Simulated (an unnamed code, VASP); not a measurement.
**One calculation of SiO2, two programs**

File INCAR:

```
  PREC = Accurate
  ENCUT = 1340
  EDIFF = 1E-6
  ISMEAR = 0
  SIGMA = 0.05
  LREAL = False
  LASPH = True
  NELM = 120
  ALGO = Normal
  ISIF = 2
  LWAVE = False
  LCHARG = False
  NBANDS = 25
  GGA_COMPAT = False
```

File KPOINTS:

```
Automatic mesh
0
Gamma
  6 6 8
```

Contents of POSCAR:

```
SiO2
1.0
    4.1053000000      0.0000000000      0.0000000000
    0.0000000000      4.1053000000      0.0000000000
    0.0000000000      0.0000000000      2.7891000000
Si O
2 4
Direct
    0.5000000000      0.5000000000      0.5000000000
    0.0000000000      0.0000000000      0.0000000000
    0.6944252994      0.6944252994      0.0000000000
    0.1944252994      0.8055747006      0.5000000000
    0.3055747006      0.3055747006      0.0000000000
    0.8055747006      0.1944252994      0.5000000000
```

Input for the unnamed code:

```yaml
crystal:
  lattice:
    - [4.1053, 0.0, 0.0]
    - [0.0, 4.1053, 0.0]
    - [0.0, 0.0, 2.7891]
  atoms:
    - { symbol: Si, position: [0.5, 0.5, 0.5] }
    - { symbol: Si, position: [0.0, 0.0, 0.0] }
    - { symbol: O, position: [0.6944252994, 0.6944252994, 0.0] }
    - { symbol: O, position: [0.1944252994, 0.8055747006, 0.5] }
    - { symbol: O, position: [0.3055747006, 0.3055747006, 0.0] }
    - { symbol: O, position: [0.8055747006, 0.1944252994, 0.5] }
basis:
  ecutwfc: 520.0
kpoints:
  mp_grid: { grid: [6, 6, 8] }
hamiltonian:
  xc: lda
  pseudopotentials: { kind: paw, paw: { folder: soft_1 } }
scf:
  occupations: { method: gaussian, width: 0.05 }
output:
  forces: true
  stress: true
  eigenvalues: true
```

Alike in both runs: task single point; functional LDA; k mesh 6 × 6 × 8; occupations gaussian, width 0.05 eV; no spin polarisation.

```csv
,VASP,unnamed code
version,VASP 6.6.1,unnamed code
potentials or method,"VASP PAW LDA potentials, release 64 (Si, O_h)","scalar-relativistic, plane waves, PAW"
plane-wave cutoff (eV),1340,520
valence electrons in the cell,32,32
```

```csv
,VASP,unnamed code,unnamed code less VASP
gap on the k mesh at the Fermi level (eV),5.19,5.17,-0.017
least direct gap on the mesh (eV),5.19,5.17,-0.017
pressure (GPa),-8.6,-9.1,-0.53
"traceless stress, the component that is largest in VASP (GPa)",-17.43,-17.61,-0.183
rms of the force components (eV/Å),0.103,0.100,-0.0023
```

The unnamed code warns that its potentials were made for another functional, while VASP's fit it. LDA's correlation is that of Perdew and Zunger in VASP and of Perdew and Wang (1992) in the unnamed code. Atom by atom the forces differ by 0.002 eV/Å (rms over components).

Run times:

|  | unnamed code | VASP |
| --- | --- | --- |
| wall time | 4.5 s | not given |
| run on | 2 threads | 1 core |
| processor | Arm Neoverse N1 | AMD EPYC 7R43 (Zen 3) |
| launch command | `dft run input.yaml --threads 2 --pin off --max-ram 4096MiB --backend cpu --events-out ev --progress --plain --runs-dir out` | `mpirun -np 1 vasp_std > vasp.out` |

Each run was timed once on a host shared with other jobs, which can slow it. A time includes anything else that the run computed. The unnamed code was a development build.
